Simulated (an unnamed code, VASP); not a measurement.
# Two plane-wave programs on Na4ICl3

INCAR

```
PREC = Accurate ; ENCUT = 600
EDIFF = 1E-7 ; ISMEAR = 0
SIGMA = 0.02 ; LREAL = False
LASPH = True ; NELM = 60
ALGO = Normal ; ISIF = 3
LWAVE = False ; LCHARG = False
GGA = PE ; IBRION = 2
NSW = 100 ; EDIFFG = -0.01
```

KPOINTS

```
Automatic mesh
0
Gamma
  4 4 6
```

The input POSCAR:

```
Na4ICl3
1.0
    4.2054649051     -5.9436931663      0.0000000000
    4.2054649051      5.9436931663      0.0000000000
    0.0000000000      0.0000000000      4.2252280491
Na I Cl
4 1 3
Direct
    0.2399525468      0.7600474532      0.0000000000
    0.7600474532      0.2399525468      0.0000000000
    0.7701359256      0.7701359256      0.5000000000
    0.2298640744      0.2298640744      0.5000000000
    0.5000000000      0.5000000000      0.0000000000
    0.5000000000      0.0000000000      0.5000000000
    0.0000000000      0.5000000000      0.5000000000
    0.0000000000      0.0000000000      0.0000000000
```

Input for the unnamed code:

```yaml
crystal:
  lattice:
    - [4.2054649051, -5.9436931663, 0.0]
    - [4.2054649051, 5.9436931663, 0.0]
    - [0.0, 0.0, 4.2252280491]
  atoms:
    - { symbol: Na, position: [0.2399525468, 0.7600474532, 0.0] }
    - { symbol: Na, position: [0.7600474532, 0.2399525468, 0.0] }
    - { symbol: Na, position: [0.7701359256, 0.7701359256, 0.5] }
    - { symbol: Na, position: [0.2298640744, 0.2298640744, 0.5] }
    - { symbol: I, position: [0.5, 0.5, 0.0] }
    - { symbol: Cl, position: [0.5, 0.0, 0.5] }
    - { symbol: Cl, position: [0.0, 0.5, 0.5] }
    - { symbol: Cl, position: [0.0, 0.0, 0.0] }
basis:
  ecutwfc: 420
kpoints:
  mp_grid: { grid: [4, 4, 6] }
hamiltonian:
  xc: pbe
scf:
  occupations: { method: gaussian, width: 0.02 }
output:
  forces: true
  stress: true
  eigenvalues: true
relax:
  adjacent_minimum: "off"
  f_tol: 0.01
  max_steps: 80
  cell: { stress_tol: 0.05 }
```

Change from the starting cell: species swapped into the CaPb3Se4 type (Cmmm, No. 65).

Alike in both runs: task relaxation of cell and atoms; functional PBE; k mesh 4 × 4 × 6; occupations gaussian, width 0.02 eV; no spin polarisation.

```csv
,VASP,unnamed code
version,VASP 6.6.1,unnamed code
potentials or method,"VASP PAW PBE potentials, release 64 (Na_pv, I, Cl)","scalar-relativistic, plane waves, PAW"
plane-wave cutoff (eV),600,420
valence electrons in the cell,56,74
```

```tsv
	VASP	unnamed code	unnamed code less VASP
gap on the k mesh at the Fermi level, each at its own relaxed structure (eV)	3.52	3.50	-0.018
relaxed volume (Å³/atom)	26.10	26.09	-0.013
relaxed length of the cell vector where the two differ most in proportion (Å)	4.205	4.199	-0.0062
```

VASP's potentials hold 56 valence electrons a cell and the unnamed code's 74, so a difference there can come from the potentials and not from the codes.

Neither program's run includes spin-orbit coupling.

Run times:

- unnamed code: 145 s of wall time on 1 thread of an AMD EPYC (Zen 3), started by `dft run input.yaml --threads 1 --pin off --max-ram 2560MiB --backend cpu --events-out ev --progress --plain --runs-dir out`.

Each time is that of a single run on a shared host, so it is rough. The unnamed code's time covers its whole relaxation, of 4 steps. The unnamed code was a development build. These times show the scale of the cost.
